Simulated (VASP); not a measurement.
# Cr2O3 (R-3c) in VASP: further runs

Runs on Cr2O3. Level: PBE+U. Tasks: single point.

All numbers are computed with VASP 6.6.1; they aren't measurements. Logs are shortened: lines on timing, memory, paths and dates and some standing lists are left out, and cuts for length are marked.

## (1) The cell of the first run

It takes space group R-3c (No. 167, trigonal). Conventional cell: a = 4.957 Å, b = 4.957 Å, c = 13.592 Å, α = 90.00°, β = 90.00°, γ = 120.00°. Within 2.7 Å of Cr (site symmetry 3) lie 6 O at 1.96 to 2.01 Å and 1 Cr at 2.65 Å. Within 3.0 Å of O (site symmetry 2) lie 4 Cr at 1.96 to 2.01 Å and 12 O at 2.63 to 2.99 Å.

## (2) Single point, PBE+U, collinear spin, ferromagnetic start

File INCAR:

```
SYSTEM = Cr2O3
  PREC = Accurate
  ENCUT = 600
  EDIFF = 1E-6
  ISMEAR = -1
  SIGMA = 0.1
  LREAL = .FALSE.
  LASPH = .TRUE.
  NELM = 200
  ALGO = Normal
  ISIF = 2
  LWAVE = .FALSE.
  LCHARG = .FALSE.
  ISPIN = 2
  MAGMOM = 3 3 3 3 0 0 0 0 0 0
  LORBIT = 11
  LMAXMIX = 4
  LDAU = .TRUE.
  LDAUTYPE = 2
  LDAUL = 2 -1
  LDAUU = 3.7 0
  LDAUJ = 0 0
  LDAUPRINT = 1
  GGA = PE
  NBANDS = 57
  GGA_COMPAT = .FALSE.
```

File KPOINTS:

```
Automatic mesh
0
G
  4 4 4
  0 0 0
```

File POSCAR:

```
Cr2O3
1.0
    2.4785004500      1.4309629000      4.5307700000
   -2.4785004500      1.4309629000      4.5307700000
    0.0000000000     -2.8619258000      4.5307700000
Cr O
4 6
Direct
    0.8474800000      0.8474800000      0.8474800000
    0.6525200000      0.6525200000      0.6525200000
    0.1525200000      0.1525200000      0.1525200000
    0.3474800000      0.3474800000      0.3474800000
    0.0558000000      0.4442000000      0.7500000000
    0.7500000000      0.0558000000      0.4442000000
    0.4442000000      0.7500000000      0.0558000000
    0.9442000000      0.5558000000      0.2500000000
    0.2500000000      0.9442000000      0.5558000000
    0.5558000000      0.2500000000      0.9442000000
```

Potentials or basis: VASP PAW PBE potentials, release 64 (Cr_pv, O).

Command:

```bash
cat potpaw_PBE.64/Cr_pv/POTCAR potpaw_PBE.64/O/POTCAR > POTCAR
mpirun -np 1 vasp_std > vasp.out
```

OUTCAR:

```text
SYSTEM = Cr2O3
   PREC = Accurate
   ENCUT = 600
   EDIFF = 1E-6
   ISMEAR = -1
   LREAL = .FALSE.
   LASPH = .TRUE.
   NELM = 200
   ISIF = 2
   ISPIN = 2
   LORBIT = 11
   GGA = PE

 ion  position               nearest neighbor table
   1  0.847  0.847  0.847-   9 1.96   8 1.96  10 1.96   7 2.01   6 2.01   5 2.01   2 2.65   3 2.89
                             3 2.89   3 2.89
   2  0.653  0.653  0.653-  10 1.96   8 1.96   9 1.96   7 2.01   6 2.01   5 2.01   1 2.65   4 2.89
                             4 2.89   4 2.89
   3  0.153  0.153  0.153-   6 1.96   5 1.96   7 1.96   9 2.01  10 2.01   8 2.01   4 2.65   1 2.89
                             1 2.89   1 2.89
   4  0.347  0.347  0.347-   7 1.96   5 1.96   6 1.96   9 2.01  10 2.01   8 2.01   3 2.65   2 2.89
                             2 2.89   2 2.89
   5  0.056  0.444  0.750-   3 1.96   4 1.96   1 2.01   2 2.01
   6  0.750  0.056  0.444-   3 1.96   4 1.96   1 2.01   2 2.01
   7  0.444  0.750  0.056-   4 1.96   3 1.96   1 2.01   2 2.01
   8  0.944  0.556  0.250-   1 1.96   2 1.96   3 2.01   4 2.01
   9  0.250  0.944  0.556-   1 1.96   2 1.96   3 2.01   4 2.01
  10  0.556  0.250  0.944-   2 1.96   1 1.96   3 2.01   4 2.01

  LATTYP: Found a trigonal (rhomboedric) cell.
 ALAT       =     5.3589640878
 COS(alpha) =     0.5721945572

  Lattice vectors:

 A1 = (   2.4785004500,   1.4309629000,   4.5307700000)
 A2 = (  -2.4785004500,   1.4309629000,   4.5307700000)
 A3 = (   0.0000000000,  -2.8619258000,   4.5307700000)

Analysis of symmetry for initial positions (statically):
=====================================================================
 Subroutine PRICEL returns:
 Original cell was already a primitive cell.

 Routine SETGRP: Setting up the symmetry group for a
 trigonal (rhombohedral) supercell.

 Subroutine GETGRP returns: Found 12 space group operations
 (whereof  6 operations were pure point group operations)
 out of a pool of 12 trial point group operations.

The static configuration has the point symmetry S_6 .
 The point group associated with its full space group is D_3d.

Analysis of symmetry for dynamics (positions and initial velocities):
=====================================================================
 Subroutine PRICEL returns:
 Original cell was already a primitive cell.

 Routine SETGRP: Setting up the symmetry group for a
 trigonal (rhombohedral) supercell.

 Subroutine GETGRP returns: Found 12 space group operations
 (whereof  6 operations were pure point group operations)
 out of a pool of 12 trial point group operations.

The dynamic configuration has the point symmetry S_6 .
[... 306 lines left out ...]
 cond. band min:       8.8484852019   @ k =   0.5000   0.5000  -0.0000
 fundamental gap:      2.8710763685
 Fermi energy:         7.4660834354

 spin component 1

 k-point     1 :       0.0000    0.0000    0.0000
  band No.  band energies     occupation
      1     -37.7494      1.00000
      2     -37.7016      1.00000
      3     -37.6909      1.00000
      4     -37.6909      1.00000
      5     -37.6636      1.00000
      6     -37.6636      1.00000
[... 730 lines left out ...]
     53      10.1019      0.00000
     54      10.1019      0.00000
 Fermi energy:         7.4660834354

 spin component 2

 k-point     1 :       0.0000    0.0000    0.0000
  band No.  band energies     occupation
      1     -34.7357      1.00000
      2     -34.6729      1.00000
      3     -34.6674      1.00000
      4     -34.6674      1.00000
      5     -34.6315      1.00000
      6     -34.6315      1.00000
[... 730 lines left out ...]
     53      12.1567      0.00000
     54      12.1567      0.00000
 [bands above 54 left out]

------------------------ aborting loop because EDIFF is reached ----------------------------------------

  FORCE on cell =-STRESS in cart. coord.  units (eV):
  Direction    XX          YY          ZZ          XY          YZ          ZX
  --------------------------------------------------------------------------------------
  -------------------------------------------------------------------------------------
  Total        9.4848872      9.4848872      9.2824421      0.0000000     -0.0000000      0.0000000
  in kB      157.6166569    157.6166564    154.2524919      0.0000000     -0.0000000      0.0000000
  external PRESSURE =     156.4952684 kB  Pullay stress =       0.0000000 kB

 VOLUME and BASIS-vectors are now :
 -----------------------------------------------------------------------------
  energy-cutoff  :      600.00
  volume of cell :       96.41
      direct lattice vectors                 reciprocal lattice vectors
     2.478500450  1.430962900  4.530770000     0.201734884  0.116471690  0.073571012
    -2.478500450  1.430962900  4.530770000    -0.201734884  0.116471690  0.073571012
     0.000000000 -2.861925800  4.530770000     0.000000000 -0.232943379  0.073571012

 POSITION                                       TOTAL-FORCE (eV/Angst)
 -----------------------------------------------------------------------------------
      0.00000      0.00000     11.51921         0.000000      0.000000      0.585619
      0.00000      0.00000      8.86925         0.000000      0.000000     -0.585619
      0.00000      0.00000      2.07310         0.000000      0.000000     -0.585619
      0.00000      0.00000      4.72306         0.000000      0.000000      0.585619
     -0.96265     -1.43096      5.66346        -0.106860      0.000000     -0.000000
      1.72058     -0.11820      5.66346         0.053430     -0.092543     -0.000000
     -0.75793      1.54916      5.66346         0.053430      0.092543     -0.000000
      0.96265      1.43096      7.92885         0.106860      0.000000     -0.000000
     -1.72058      0.11820      7.92885        -0.053430      0.092543     -0.000000
      0.75793     -1.54916      7.92885        -0.053430     -0.092543     -0.000000
 -----------------------------------------------------------------------------------
    total drift:                               -0.000000     -0.000000      0.000000

  FREE ENERGIE OF THE ION-ELECTRON SYSTEM (eV)
  ---------------------------------------------------
  free  energy   TOTEN  =       -78.8193456009 eV

  energy  without entropy=      -78.8193446457  energy(sigma->0) =      -78.81934512

 total charge

# of ion       s       p       d       tot
------------------------------------------
    1        0.306   6.364   4.029  10.699
    2        0.306   6.364   4.029  10.699
    3        0.306   6.364   4.029  10.699
    4        0.306   6.364   4.029  10.699
    5        1.552   3.537   0.000   5.090
    6        1.552   3.537   0.000   5.090
    7        1.552   3.537   0.000   5.090
    8        1.552   3.537   0.000   5.090
    9        1.552   3.537   0.000   5.090
   10        1.552   3.537   0.000   5.090
--------------------------------------------------
tot         10.540  46.680  16.114  73.335

 magnetization (x)

# of ion       s       p       d       tot
------------------------------------------
    1        0.027   0.033   2.912   2.972
    2        0.027   0.033   2.912   2.972
    3        0.027   0.033   2.912   2.972
    4        0.027   0.033   2.912   2.972
    5       -0.004  -0.037   0.000  -0.041
    6       -0.004  -0.037   0.000  -0.041
    7       -0.004  -0.037   0.000  -0.041
    8       -0.004  -0.037   0.000  -0.041
    9       -0.004  -0.037   0.000  -0.041
   10       -0.004  -0.037   0.000  -0.041
--------------------------------------------------
tot          0.084  -0.090  11.649  11.643
```

Run time: 9.4 min. Hardware: 1 thread of Intel Xeon 8259CL, shared host; peak memory 0.46 GiB.

Results:

```
Free energy                                           : -78.8193 eV
Pressure                                              : 15.6 GPa
Largest force                                         : 0.586 eV/Å
Band gap on the k mesh                                : 2.87 eV (least direct gap 2.94 eV)
Net moment                                            : 12.00 μB per cell
Site moments                                          : Cr +2.97; O -0.04 μB
Valence electrons inside the program's atomic spheres : Cr 10.70; O 5.09
```

Forces on the atoms (eV/Å):
```
Cr   0.000  0.000  0.586
Cr   0.000  0.000 -0.586
Cr   0.000  0.000 -0.586
Cr   0.000  0.000  0.586
O   -0.107  0.000  0.000
O    0.053 -0.093  0.000
O    0.053  0.093  0.000
O    0.107  0.000  0.000
O   -0.053  0.093  0.000
O   -0.053 -0.093  0.000
```

Stress tensor (GPa, compression positive):
```
15.76  0.00  0.00
 0.00 15.76  0.00
 0.00  0.00 15.43
```

Levels at points of the mesh, in eV from the valence-band top:
Spin up:
```csv
k point,band 44,band 45,band 46,band 47,band 48,band 49,band 50,band 51,band 52,band 53
"(0.00, 0.00, 0.00)",-0.98,-0.17,-0.03,-0.03,-0.01,3.05,3.05,3.05,3.05,4.67
"(0.50, 0.00, 0.00)",-0.71,-0.47,-0.47,-0.21,-0.21,3.56,3.56,3.68,3.68,3.92
"(0.50, 0.50, 0.00)",-0.72,-0.38,-0.26,-0.08,-0.07,2.87,3.10,3.16,3.54,3.87
"(0.50, 0.50, 0.50)",-0.59,-0.41,-0.41,-0.41,-0.41,3.59,3.59,3.59,3.59,4.12
```
Spin down:
```
           k point  band 33  band 34  band 35  band 36  band 37  band 38  band 39  band 40
(0.00, 0.00, 0.00)    -1.96    -1.23    -1.23    -1.17     3.56     3.97     3.97     4.29
(0.50, 0.00, 0.00)    -2.26    -2.26    -1.38    -1.38     3.57     3.57     4.34     4.34
(0.50, 0.50, 0.00)    -2.13    -2.06    -1.84    -1.39     3.49     3.73     3.88     3.91
(0.50, 0.50, 0.50)    -1.83    -1.83    -1.83    -1.83     4.44     4.44     4.44     4.44
```

Eigenvalues of the final occupation matrices:
| site | spin | trace | eigenvalues |
| --- | --- | --- | --- |
| site 1 d | 1 | 3.49 | 0.32 0.32 0.95 0.95 0.96 |
| site 1 d | 2 | 0.57 | 0.05 0.05 0.06 0.21 0.21 |
| site 2 d | 1 | 3.49 | 0.32 0.32 0.95 0.95 0.96 |
| site 2 d | 2 | 0.57 | 0.05 0.05 0.06 0.21 0.21 |
| site 3 d | 1 | 3.49 | 0.32 0.32 0.95 0.95 0.96 |
| site 3 d | 2 | 0.57 | 0.05 0.05 0.06 0.21 0.21 |
| site 4 d | 1 | 3.49 | 0.32 0.32 0.95 0.95 0.96 |
| site 4 d | 2 | 0.57 | 0.05 0.05 0.06 0.21 0.21 |

Caveat: the cell stands under pressure; the run started ferromagnetic, and an antiferromagnetic order may lie lower in energy. The state reached can hang on the start; a lower one may exist.

## (3) Single point, PBE+U, collinear spin, antiferromagnetic start

File INCAR:

```
  PREC = Accurate
  ENCUT = 600
  EDIFF = 1E-6
  ISMEAR = -1
  SIGMA = 0.1
  LREAL = False
  LASPH = True
  NELM = 200
  ALGO = Normal
  ISIF = 2
  LWAVE = False
  LCHARG = False
  ISPIN = 2
  MAGMOM = 3 -3 3 -3 0 0 0 0 0 0
  LORBIT = 11
  LMAXMIX = 4
  LDAU = True
  LDAUTYPE = 2
  LDAUL = 2 -1
  LDAUU = 3.7 0
  LDAUJ = 0 0
  LDAUPRINT = 1
  GGA = PE
  NBANDS = 57
  GGA_COMPAT = False
```

File KPOINTS:

```
Automatic mesh
0
Gamma
  4 4 4
```

POSCAR is that of step 2.

Potentials or basis: VASP PAW PBE potentials, release 64 (Cr_pv, O).

Command:

```bash
cat potpaw_PBE.64/Cr_pv/POTCAR potpaw_PBE.64/O/POTCAR > POTCAR
mpirun -np 1 vasp_std > vasp.out
```

Wall time 9.9 min (1 thread of Intel Xeon 8259CL, shared host); peak memory 0.46 GiB.

The run converged. Its results:

```
Free energy                                           : -78.7625 eV
Pressure                                              : 14.7 GPa
Largest force                                         : 0.134 eV/Å
Band gap on the k mesh                                : 3.19 eV (least direct gap 3.25 eV)
Net moment                                            : 0.00 μB per cell
Site moments                                          : Cr +2.85, -2.85 (each value once); O +0.00 μB
Valence electrons inside the program's atomic spheres : Cr 10.69; O 5.09
```

Forces on the atoms (eV/Å):
```
Cr   0.000  0.000  0.134
Cr   0.000  0.000 -0.134
Cr   0.000  0.000 -0.134
Cr   0.000  0.000  0.134
O    0.005  0.000  0.000
O   -0.003  0.005  0.000
O   -0.003 -0.005  0.000
O   -0.005  0.000  0.000
O    0.003 -0.005  0.000
O    0.003  0.005  0.000
```

Stress tensor (GPa, compression positive):
```
16.00  0.00  0.00
 0.00 16.00  0.00
 0.00  0.00 12.20
```

Levels at points of the mesh, in eV from the valence-band top:
Spin up:
```csv
k point,band 38,band 39,band 40,band 41,band 42,band 43,band 44,band 45,band 46,band 47
"(0.00, 0.00, 0.00)",-1.07,-0.92,-0.42,-0.42,-0.34,3.31,3.31,3.69,3.69,4.92
"(0.50, 0.00, 0.00)",-1.01,-0.62,-0.45,-0.38,-0.08,3.75,3.79,3.86,4.04,4.54
"(0.50, 0.50, 0.00)",-0.91,-0.83,-0.43,-0.29,-0.06,3.19,3.40,3.58,3.81,4.48
"(0.50, 0.50, 0.50)",-0.72,-0.72,-0.53,-0.52,-0.52,3.62,3.62,3.86,3.86,4.85
```
Spin down:
| k point | band 38 | band 39 | band 40 | band 41 | band 42 | band 43 | band 44 | band 45 | band 46 | band 47 |
| --- | --- | --- | --- | --- | --- | --- | --- | --- | --- | --- |
| (0.00, 0.00, 0.00) | -1.07 | -0.92 | -0.42 | -0.42 | -0.34 | 3.31 | 3.31 | 3.69 | 3.69 | 4.92 |
| (0.50, 0.00, 0.00) | -1.01 | -0.62 | -0.45 | -0.38 | -0.08 | 3.75 | 3.79 | 3.86 | 4.04 | 4.54 |
| (0.50, 0.50, 0.00) | -0.91 | -0.83 | -0.43 | -0.29 | -0.06 | 3.19 | 3.40 | 3.58 | 3.81 | 4.48 |
| (0.50, 0.50, 0.50) | -0.72 | -0.72 | -0.53 | -0.52 | -0.52 | 3.62 | 3.62 | 3.86 | 3.86 | 4.85 |

Eigenvalues of the final occupation matrices:
```csv
site,spin,trace,eigenvalues
site 1 d,1,3.43,0.29 0.29 0.95 0.95 0.95
site 1 d,2,0.62,0.05 0.05 0.06 0.23 0.23
site 2 d,1,0.62,0.05 0.05 0.06 0.23 0.23
site 2 d,2,3.43,0.29 0.29 0.95 0.95 0.95
site 3 d,1,3.43,0.29 0.29 0.95 0.95 0.95
site 3 d,2,0.62,0.05 0.05 0.06 0.23 0.23
site 4 d,1,0.62,0.05 0.05 0.06 0.23 0.23
site 4 d,2,3.43,0.29 0.29 0.95 0.95 0.95
```

Caveat: the cell stands under pressure. The state reached can hang on the start; a lower one may exist.
